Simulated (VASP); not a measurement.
# HgTe (P3_121) in VASP: single point with r2SCAN

Aim: the single point of HgTe with r2SCAN.

Program: VASP 6.6.1. These are calculated values, not measurements. Logs are shortened: lines on timing, memory, paths and dates and some standing lists are left out, and cuts for length are marked.

### 1 The cell of the first run

Symmetry: P3_121, No. 152, trigonal system. The conventional cell has a = 4.676 Å, b = 4.676 Å, c = 10.384 Å, α = 90.00°, β = 90.00°, γ = 120.00°. Within 3.7 Å of Hg (site symmetry 2) lie 6 Te at 2.71 to 3.69 Å. Te (site symmetry 2) has 6 Hg at 2.71 to 3.69 Å within 3.7 Å.

### 2 Single point, r2SCAN

POSCAR reads:

```
HgTe
1.0
    4.6760957523      0.0000000000      0.0000000000
   -2.3380478761      4.0496177120      0.0000000000
    0.0000000000      0.0000000000     10.3836046905
Hg Te
3 3
Direct
    0.3088724704      0.3088724704      0.0000000000
    0.0000000000      0.6911275296      0.6666666667
    0.6911275296      0.0000000000      0.3333333333
    0.4888568609      0.4888568609      0.5000000000
    0.0000000000      0.5111431391      0.1666666667
    0.5111431391      0.0000000000      0.8333333333
```

INCAR.step1 reads:

```
PREC = Accurate
ENCUT = 550
ISMEAR = 0
SIGMA = 0.02
LREAL = F
LASPH = T
NELM = 120
NBANDS = 36
GGA = PE
ALGO = Normal
EDIFF = 1E-5
LWAVE = T
LCHARG = F
GGA_COMPAT = F
```

INCAR.step2 reads:

```
PREC = Accurate
ENCUT = 550
EDIFF = 1E-6
ISMEAR = 0
SIGMA = 0.02
LREAL = F
LASPH = T
NELM = 120
ALGO = Normal
ISIF = 2
LWAVE = F
LCHARG = F
METAGGA = R2SCAN
LMIXTAU = T
NBANDS = 36
ISTART = 1
GGA_COMPAT = F
```

KPOINTS reads:

```
Automatic mesh
0
Gamma
  6 6 4
```

Potentials or basis: VASP PAW PBE potentials, release 64 (Hg, Te).

Run with:

```console
> cat potpaw_PBE.64/Hg/POTCAR potpaw_PBE.64/Te/POTCAR > POTCAR
> cp INCAR.step1 INCAR
> mpirun -np 1 vasp_std > vasp.out
> cp INCAR.step2 INCAR
> mpirun -np 1 vasp_std > vasp.out
```

OUTCAR:

```text
PREC = Accurate
   ENCUT = 550
   EDIFF = 1E-6
   ISMEAR = 0
   LREAL = F
   LASPH = T
   NELM = 120
   ISIF = 2
   METAGGA = R2SCAN
   ISTART = 1

 ion  position               nearest neighbor table
   1  0.309  0.309  0.000-   6 2.71   5 2.71   6 3.36   5 3.36   5 3.69   6 3.69
   2  0.000  0.691  0.667-   6 2.71   4 2.71   6 3.36   4 3.36   6 3.69   4 3.69
   3  0.691  0.000  0.333-   5 2.71   4 2.71   5 3.36   4 3.36   5 3.69   4 3.69
   4  0.489  0.489  0.500-   3 2.71   2 2.71   3 3.36   2 3.36   2 3.69   3 3.69
   5  0.000  0.511  0.167-   3 2.71   1 2.71   3 3.36   1 3.36   3 3.69   1 3.69
   6  0.511  0.000  0.833-   2 2.71   1 2.71   2 3.36   1 3.36   2 3.69   1 3.69

  LATTYP: Found a hexagonal cell.
 ALAT       =     4.6760957523
 C/A-ratio  =     2.2205714426

  Lattice vectors:

 A1 = (   4.6760957523,   0.0000000000,   0.0000000000)
 A2 = (  -2.3380478761,   4.0496177120,   0.0000000000)
 A3 = (   0.0000000000,   0.0000000000,  10.3836046905)

Analysis of symmetry for initial positions (statically):
=====================================================================
 Subroutine PRICEL returns:
 Original cell was already a primitive cell.

 Routine SETGRP: Setting up the symmetry group for a
 hexagonal supercell.

 Subroutine GETGRP returns: Found  6 space group operations
 (whereof  2 operations were pure point group operations)
 out of a pool of 24 trial point group operations.

The static configuration has the point symmetry C_2 .
 The point group associated with its full space group is D_3 .

Analysis of symmetry for dynamics (positions and initial velocities):
=====================================================================
 Subroutine PRICEL returns:
 Original cell was already a primitive cell.

 Routine SETGRP: Setting up the symmetry group for a
 hexagonal supercell.

 Subroutine GETGRP returns: Found  6 space group operations
 (whereof  2 operations were pure point group operations)
 out of a pool of 24 trial point group operations.

The dynamic configuration has the point symmetry C_2 .
 The point group associated with its full space group is D_3 .

 Subroutine INISYM returns: Found  6 space group operations
 (whereof  2 operations are pure point group operations),
 and found     1 'primitive' translations

----------------------------------------------------------------------------------------

[... 100 lines left out ...]
   LREAL  =      F    real-space projection
   EDIFFG = 0.1E-04   stopping-criterion for IOM
   NSW    =      0    number of steps for IOM
   IBRION =     -1    ionic relax: 0-MD 1-quasi-New 2-CG
   NFREE  =      0    steps in history (QN), initial steepest desc. (CG)
   ISIF   =      2    stress and relaxation
   ISYM   =      2    0-nonsym 1-usesym 2-fastsym
   POTIM  = 0.5000    time-step for ionic-motion
   TEBEG  =    0.0;   TEEND  =   0.0 temperature during run
   PSTRESS=    0.0 pullay stress
   NELECT =      54.0000    total number of electrons
   NUPDOWN=      -1.0000    fix difference up-down
   EMIN   =  10.00;   EMAX   =-10.00  energy-range for DOS
   EFERMI =   0.00;   METHOD = LEGACY
   ISMEAR =     0;   SIGMA  =   0.02  broadening in eV -4-tet -1-fermi 0-gaus
   EFERMI_NEDOS =   21; number of points for ismear=-14 and -15
   IALGO  =     38    algorithm
   IMIX   =      4    mixing-type and parameters
     AMIX     =   0.40;   BMIX     =  1.00
     AMIX_MAG =   1.60;   BMIX_MAG =  1.00
  volume/ion in A,a.u.               =      32.77       221.15
  Fermi-wavevector in a.u.,A,eV,Ry     =   1.064121  2.010897 15.406596  1.132353
  Thomas-Fermi vector in A             =   2.199629
   LORBIT       =      0    0 simple, 1 ext, 2 COOP (PROOUT), +10 PAW based schemes
   METAGGA = R2SCAN    functional components
   LHFCALC =     F    Hartree Fock is set to
   AEXX    =    0.0000 exact exchange contribution
   IVDW    =     0    specifies the selected vdW correction
   LEPSILON=     F    determine dielectric tensor
   LRPA    =     F    only Hartree local field effects (RPA)
 non-spin polarized calculation
 Gauss-broadening in eV      SIGMA  =   0.02
  energy-cutoff  :      550.00
  volume of cell :      196.63
 maximum number of plane-waves:      5782
   NGX = 17   NGY = 17   NGZ = 39

 number of electron      53.9999998 magnetization

 Free energy of the ion-electron system (eV)
  ---------------------------------------------------
  ext. energy  EPLUGINS =         0.00000000
  ---------------------------------------------------
  free energy    TOTEN  =      -225.26947078 eV

  energy without entropy =     -225.26947078  energy(sigma->0) =     -225.26947078

 E-fermi :   3.0186     XC(G=0):  -9.5725

 val. band max:        2.9383741086   @ k =   0.0000   0.0000   0.5000
 cond. band min:       3.8755968153   @ k =   0.0000   0.0000   0.0000
 fundamental gap:      0.9372227066
 Fermi energy:         3.0186126862

 k-point     1 :       0.0000    0.0000    0.0000
  band No.  band energies     occupation
      1      -9.2953      2.00000
      2      -8.3877      2.00000
      3      -8.3877      2.00000
      4      -4.5842      2.00000
      5      -4.5842      2.00000
      6      -4.2995      2.00000
[... 925 lines left out ...]
     35       9.2887      0.00000
     36       9.2887      0.00000

------------------------ aborting loop because EDIFF is reached ----------------------------------------

  FORCE on cell =-STRESS in cart. coord.  units (eV):
  Direction    XX          YY          ZZ          XY          YZ          ZX
  --------------------------------------------------------------------------------------
  -------------------------------------------------------------------------------------
  Total        0.1491931      0.1491931      0.1902551      0.0000000      0.0000000     -0.0000000
  in kB        1.2156647      1.2156647      1.5502485      0.0000000      0.0000000     -0.0000000
  external PRESSURE =       1.3271927 kB  Pullay stress =       0.0000000 kB

 VOLUME and BASIS-vectors are now :
 -----------------------------------------------------------------------------
  energy-cutoff  :      550.00
  volume of cell :      196.63
      direct lattice vectors                 reciprocal lattice vectors
     4.676095752  0.000000000  0.000000000     0.213853619  0.123468445  0.000000000
    -2.338047876  4.049617712  0.000000000     0.000000000  0.246936889  0.000000000
     0.000000000  0.000000000 10.383604691     0.000000000  0.000000000  0.096305669

 POSITION                                       TOTAL-FORCE (eV/Angst)
 -----------------------------------------------------------------------------------
      0.72216      1.25082      0.00000         0.003228      0.005591      0.000000
     -1.61589      2.79880      6.92240         0.003228     -0.005591      0.000000
      3.23178      0.00000      3.46120        -0.006456     -0.000000      0.000000
      1.14297      1.97968      5.19180        -0.016696     -0.028919      0.000000
     -1.19508      2.06993      1.73060        -0.016696      0.028919      0.000000
      2.39015      0.00000      8.65300         0.033393     -0.000000     -0.000000
 -----------------------------------------------------------------------------------
    total drift:                               -0.000003     -0.000005      0.000000

  FREE ENERGIE OF THE ION-ELECTRON SYSTEM (eV)
  ---------------------------------------------------
  free  energy   TOTEN  =      -225.2694707770 eV

  energy  without entropy=     -225.2694707770  energy(sigma->0) =     -225.26947078
```

It took 22 min on 1 thread of Oxide Virtual Turin-like, shared host; peak memory 0.41 GiB.

What came out:

- Free energy: -225.2695 eV
- Pressure: 0.1 GPa
- Largest force: 0.033 eV/Å
- Band gap on the k mesh: 0.94 eV (least direct gap 1.11 eV)

Forces on the atoms (eV/Å):
```
Hg   0.003  0.006  0.000
Hg   0.003 -0.006  0.000
Hg  -0.006  0.000  0.000
Te  -0.017 -0.029  0.000
Te  -0.017  0.029  0.000
Te   0.033  0.000  0.000
```

Levels at points of the mesh, in eV from the valence-band top:
```csv
k point,band 24,band 25,band 26,band 27,band 28,band 29,band 30,band 31
"(0.00, 0.00, 0.00)",-1.27,-0.18,-0.17,-0.17,0.94,2.54,2.54,3.44
"(0.50, 0.00, 0.00)",-2.03,-1.30,-1.04,-0.86,1.05,1.94,2.09,2.92
"(0.00, 0.00, 0.50)",-1.29,-0.27,-0.27,0.00,1.81,1.81,2.52,2.95
"(0.50, 0.00, 0.50)",-2.05,-1.93,-1.02,-0.73,1.34,1.88,2.72,2.96
```

Caveat: the PAW data sets were made with another functional, which shifts forces and pressure a little; spin-orbit coupling is left out, which moves the levels of the heavy elements.
